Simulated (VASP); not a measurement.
# Ni (Fm-3m) in VASP: further runs

The runs below take Ni through single point, with LDA.

Everything below comes from runs of VASP 6.6.1. Logs are shortened: lines on timing, memory, paths and dates and some standing lists are left out, and cuts for length are marked.

### 1 The cell of the first run

It takes space group Fm-3m (No. 225, cubic). The conventional cell has a = 3.524 Å, b = 3.524 Å, c = 3.524 Å, α = 90.00°, β = 90.00°, γ = 90.00°. Ni (site symmetry m-3m) has 12 Ni at 2.49 Å within 3.3 Å.

### 2 Single point, LDA

The input, INCAR:

```
ALGO = Normal
EDIFF = 1E-7
ENCUT = 520
GGA = CA
ISIF = 2
ISMEAR = 0
LASPH = T
LCHARG = T
LELF = T
LREAL = F
LVHAR = T
LWAVE = F
NBANDS = 17
NELM = 60
PREC = Accurate
SIGMA = 0.05
```

The input, KPOINTS:

```
k-points
0
Gamma
  8 16 16
```

The input, POSCAR:

```
Ni
1.0
    0.0000000000      3.5238700000      3.5238700000
    1.7619350000      0.0000000000      1.7619350000
    1.7619350000      1.7619350000      0.0000000000
Ni
2
Direct
    0.0000000000      0.0000000000      0.0000000000
    0.5000000000      0.0000000000      0.0000000000
```

Potentials or basis: VASP PAW LDA potentials, release 64 (Ni).

Started as:

```
$ cat potpaw_LDA.64/Ni/POTCAR > POTCAR
$ mpirun -np 1 vasp_std > vasp.out
```

OUTCAR:

```text
EDIFF = 1E-7
   ENCUT = 520
   GGA = CA
   ISIF = 2
   ISMEAR = 0
   LASPH = T
   LREAL = F
   NELM = 60
   PREC = Accurate

 ion  position               nearest neighbor table
   1  0.000  0.000  0.000-   2 2.49   2 2.49   2 2.49   2 2.49   2 2.49   2 2.49
   2  0.500  0.000  0.000-   1 2.49   1 2.49   1 2.49   1 2.49   1 2.49   1 2.49

  LATTYP: Found a trigonal (rhomboedric) cell.
 ALAT       =     4.3158417100
 COS(alpha) =     0.8333333333

  Lattice vectors:

 A1 = (   1.7619350000,  -1.7619350000,  -3.5238700000)
 A2 = (   3.5238700000,  -1.7619350000,  -1.7619350000)
 A3 = (   1.7619350000,  -3.5238700000,  -1.7619350000)

Analysis of symmetry for initial positions (statically):
=====================================================================
 Subroutine PRICEL returns following result:

  LATTYP: Found a face centered cubic cell.
 ALAT       =     3.5238700000

  Lattice vectors:

 A1 = (   0.0000000000,   1.7619350000,   1.7619350000)
 A2 = (   1.7619350000,   0.0000000000,   1.7619350000)
 A3 = (   1.7619350000,   1.7619350000,   0.0000000000)

   2 primitive cells build up your supercell.

 Routine SETGRP: Setting up the symmetry group for a
 trigonal (rhombohedral) supercell.

 Subroutine GETGRP returns: Found 12 space group operations
 (whereof 12 operations were pure point group operations)
 out of a pool of 12 trial point group operations.

The static configuration has the point symmetry D_3d.

Analysis of symmetry for dynamics (positions and initial velocities):
=====================================================================
 Subroutine PRICEL returns following result:

  LATTYP: Found a face centered cubic cell.
 ALAT       =     3.5238700000

  Lattice vectors:

 A1 = (   0.0000000000,   1.7619350000,   1.7619350000)
 A2 = (   1.7619350000,   0.0000000000,   1.7619350000)
 A3 = (   1.7619350000,   1.7619350000,   0.0000000000)

   2 primitive cells build up your supercell.

 Routine SETGRP: Setting up the symmetry group for a
 trigonal (rhombohedral) supercell.

 Subroutine GETGRP returns: Found 12 space group operations
 (whereof 12 operations were pure point group operations)
 out of a pool of 12 trial point group operations.

The dynamic configuration has the point symmetry D_3d.

 Subroutine INISYM returns: Found 12 space group operations
 (whereof 12 operations are pure point group operations),
 and found     2 'primitive' translations

----------------------------------------------------------------------------------------

                                     Primitive cell

  volume of cell :      10.9396

  direct lattice vectors                    reciprocal lattice vectors
     0.000000000  1.761935000  1.761935000    -0.283778914  0.283778914  0.283778914
     1.761935000  0.000000000  1.761935000     0.283778914 -0.283778914  0.283778914
     1.761935000  1.761935000  0.000000000     0.283778914  0.283778914 -0.283778914

  length of vectors
     2.491752373  2.491752373  2.491752373     0.491519496  0.491519496  0.491519496

  position of ions in fractional coordinates (direct lattice)
     0.000000000  0.000000000  0.000000000

  ion indices of the primitive-cell ions
   primitive index   ion index
                 1           1

----------------------------------------------------------------------------------------

 KPOINTS: k-points

Automatic generation of k-mesh.
 Grid dimensions read from file:
 generate k-points for:    8   16   16

 Generating k-lattice:

  Cartesian coordinates                     Fractional coordinates (reciprocal lattice)
    -0.017736182  0.017736182  0.017736182     0.125000000  0.000000000  0.000000000
     0.017736182 -0.017736182  0.017736182     0.000000000  0.062500000  0.000000000
     0.017736182  0.017736182 -0.017736182     0.000000000  0.000000000  0.062500000

  Length of vectors
     0.030719969  0.030719969  0.030719969

  Shift w.r.t. Gamma in fractional coordinates (k-lattice)
     0.000000000  0.000000000  0.000000000

 -----------------------------------------------------------------------------
|                                                                             |
|           W    W    AA    RRRRR   N    N  II  N    N   GGGG   !!!           |
|           W    W   A  A   R    R  NN   N  II  NN   N  G    G  !!!           |
|           W    W  A    A  R    R  N N  N  II  N N  N  G       !!!           |
|           W WW W  AAAAAA  RRRRR   N  N N  II  N  N N  G  GGG   !            |
|           WW  WW  A    A  R   R   N   NN  II  N   NN  G    G                |
|           W    W  A    A  R    R  N    N  II  N    N   GGGG   !!!           |
|                                                                             |
|     Your reciprocal lattice and k-lattice belong to different lattice       |
|     classes:                                                                |
|                                                                             |
|        The reciprocal lattice is rhombohedral (trigonal),                   |
|        whereas your k-lattice is body-centered cubic.                       |
|                                                                             |
|     Results are often still useful ...                                      |
|                                                                             |
 -----------------------------------------------------------------------------

 Subroutine IBZKPT returns following result:
 ===========================================

 Found    213 irreducible k-points:

 Following reciprocal coordinates:
            Coordinates               Weight
  0.000000  0.000000  0.000000      1.000000
  0.125000  0.000000  0.000000      2.000000
  0.250000  0.000000  0.000000      2.000000
  0.375000  0.000000  0.000000      2.000000
  0.500000  0.000000  0.000000      1.000000
  0.000000  0.062500  0.000000      6.000000
[... 16 lines left out ...]
  0.125000  0.187500  0.000000      6.000000
  0.250000  0.187500  0.000000      6.000000
 [... further k-points ...]
   k-points           NKPTS =    213   k-points in BZ     NKDIM =    213   number of bands    NBANDS=     17
   number of dos      NEDOS =    301   number of ions     NIONS =      2
   total plane-waves  NPLWV =  16000
   dimension x,y,z NGX =    40 NGY =   20 NGZ =   20
   dimension x,y,z NGXF=    80 NGYF=   40 NGZF=   40
   ions per type =               2
   NGX,Y,Z   is equivalent  to a cutoff of  13.34, 13.34, 13.34 a.u.
   NGXF,Y,Z  is equivalent  to a cutoff of  26.69, 26.69, 26.69 a.u.
 SYSTEM =  unknown system
   PREC   = accura    normal or accurate (medium, high low for compatibility)
   ISTART =      0    job   : 0-new  1-cont  2-samecut
   ICHARG =      2    charge: 1-file 2-atom 10-const
   ISPIN  =      1    spin polarized calculation?
   LNONCOLLINEAR =      F non collinear calculations
   LSORBIT =      F    spin-orbit coupling
   LASPH  =      T    aspherical Exc in radial PAW
   ENCUT  =  520.0 eV  38.22 Ry    6.18 a.u.   9.27  4.63  4.63*2*pi/ulx,y,z
   NELM   =     60;   NELMIN=  2; NELMDL= -5     # of ELM steps
   EDIFF  = 0.1E-06   stopping-criterion for ELM
   LREAL  =      F    real-space projection
   EDIFFG = 0.1E-05   stopping-criterion for IOM
   NSW    =      0    number of steps for IOM
   IBRION =     -1    ionic relax: 0-MD 1-quasi-New 2-CG
   NFREE  =      0    steps in history (QN), initial steepest desc. (CG)
   ISIF   =      2    stress and relaxation
   ISYM   =      2    0-nonsym 1-usesym 2-fastsym
   POTIM  = 0.5000    time-step for ionic-motion
   TEBEG  =    0.0;   TEEND  =   0.0 temperature during run
   PSTRESS=    0.0 pullay stress
   NELECT =      20.0000    total number of electrons
   NUPDOWN=      -1.0000    fix difference up-down
   EMIN   =  10.00;   EMAX   =-10.00  energy-range for DOS
   EFERMI =   0.00;   METHOD = LEGACY
   ISMEAR =     0;   SIGMA  =   0.05  broadening in eV -4-tet -1-fermi 0-gaus
   EFERMI_NEDOS =   21; number of points for ismear=-14 and -15
   IALGO  =     38    algorithm
   IMIX   =      4    mixing-type and parameters
     AMIX     =   0.40;   BMIX     =  1.00
     AMIX_MAG =   1.60;   BMIX_MAG =  1.00
  volume/ion in A,a.u.               =      10.94        73.82
  Fermi-wavevector in a.u.,A,eV,Ry     =   1.588821  3.002436 34.345893  2.524352
  Thomas-Fermi vector in A             =   2.687765
   LORBIT       =      0    0 simple, 1 ext, 2 COOP (PROOUT), +10 PAW based schemes
   GGA     = CA    functional components
   LHFCALC =     F    Hartree Fock is set to
   AEXX    =    0.0000 exact exchange contribution
   IVDW    =     0    specifies the selected vdW correction
   LEPSILON=     F    determine dielectric tensor
   LRPA    =     F    only Hartree local field effects (RPA)
 non-spin polarized calculation
 Gauss-broadening in eV      SIGMA  =   0.05
  energy-cutoff  :      520.00
  volume of cell :       21.88
 maximum number of plane-waves:       604
 NGX is ok and might be reduce to    40
   NGX = 19   NGY =  9   NGZ =  9

 number of electron      20.0000020 magnetization

 Free energy of the ion-electron system (eV)
  ---------------------------------------------------
  ext. energy  EPLUGINS =         0.00000000
  ---------------------------------------------------
  free energy    TOTEN  =       -12.95769137 eV

  energy without entropy =      -12.94623168  energy(sigma->0) =      -12.95196152

 E-fermi :   8.7929     XC(G=0): -13.5783

 val. band max:        8.7927673857   @ k =   0.1250   0.3750   0.1250
 cond. band min:       8.7976077660   @ k =   0.0000   0.3750   0.0625
 fundamental gap:      0.0048403803
 Fermi energy:         8.7928564569

 k-point     1 :       0.0000    0.0000    0.0000
  band No.  band energies     occupation
      1       0.0216      2.00000
      2       4.3920      2.00000
      3       6.9104      2.00000
      4       6.9104      2.00000
      5       6.9395      2.00000
      6       6.9395      2.00000
[... 9 lines left out ...]
     16      33.4689      0.00000
     17      33.4689      0.00000

 k-point     2 :       0.1250    0.0000    0.0000
  band No.  band energies     occupation
      1       0.1739      2.00000
      2       4.3070      2.00000
      3       6.8981      2.00000
      4       6.9343      2.00000
      5       6.9343      2.00000
      6       6.9743      2.00000
[... 9 lines left out ...]
     16      33.5160      0.00000
     17      33.5160      0.00000
[... 421 lines left out ...]
 k-point    24 :       0.2500    0.1875    0.0000
  band No.  band energies     occupation
      1       1.3462      2.00000
      2       5.0521      2.00000
      3       6.4098      2.00000
      4       6.5075      2.00000
      5       6.8275      2.00000
      6       7.2661      2.00000
[... 9 lines left out ...]
     16      30.5638      0.00000
     17      31.5197      0.00000

 [... further k-points ...]

------------------------ aborting loop because EDIFF is reached ----------------------------------------

  FORCE on cell =-STRESS in cart. coord.  units (eV):
  Direction    XX          YY          ZZ          XY          YZ          ZX
  --------------------------------------------------------------------------------------
  -------------------------------------------------------------------------------------
  Total       -2.5659684     -2.5659684     -2.5659684      0.0000179     -0.0000179      0.0000179
  in kB     -187.9023663   -187.9023663   -187.9023663      0.0013120     -0.0013120      0.0013120
  external PRESSURE =    -187.9023663 kB  Pullay stress =       0.0000000 kB

 VOLUME and BASIS-vectors are now :
 -----------------------------------------------------------------------------
  energy-cutoff  :      520.00
  volume of cell :       21.88
      direct lattice vectors                 reciprocal lattice vectors
     0.000000000  3.523870000  3.523870000    -0.141889457  0.141889457  0.141889457
     1.761935000  0.000000000  1.761935000     0.283778914 -0.283778914  0.283778914
     1.761935000  1.761935000  0.000000000     0.283778914  0.283778914 -0.283778914

 POSITION                                       TOTAL-FORCE (eV/Angst)
 -----------------------------------------------------------------------------------
      0.00000      0.00000      0.00000         0.000000      0.000000      0.000000
      0.00000      1.76194      1.76194        -0.000000     -0.000000     -0.000000
 -----------------------------------------------------------------------------------
    total drift:                               -0.000000     -0.000000     -0.000000

  FREE ENERGIE OF THE ION-ELECTRON SYSTEM (eV)
  ---------------------------------------------------
  free  energy   TOTEN  =       -12.9576913705 eV

  energy  without entropy=      -12.9462316794  energy(sigma->0) =      -12.95196152
```

Wall time 25 s (1 thread of Intel Xeon 6975P-C (Granite Rapids), shared host); peak memory 0.17 GiB.

Results:

```
Free energy            : -12.9577 eV
Pressure               : -18.8 GPa
Band gap on the k mesh : zero (bands 10 and 11 overlap by 0.81 eV)
```

Caveat: the cell stands under tension; the run has no spin polarisation.

(Continued in part 2 of 2.)
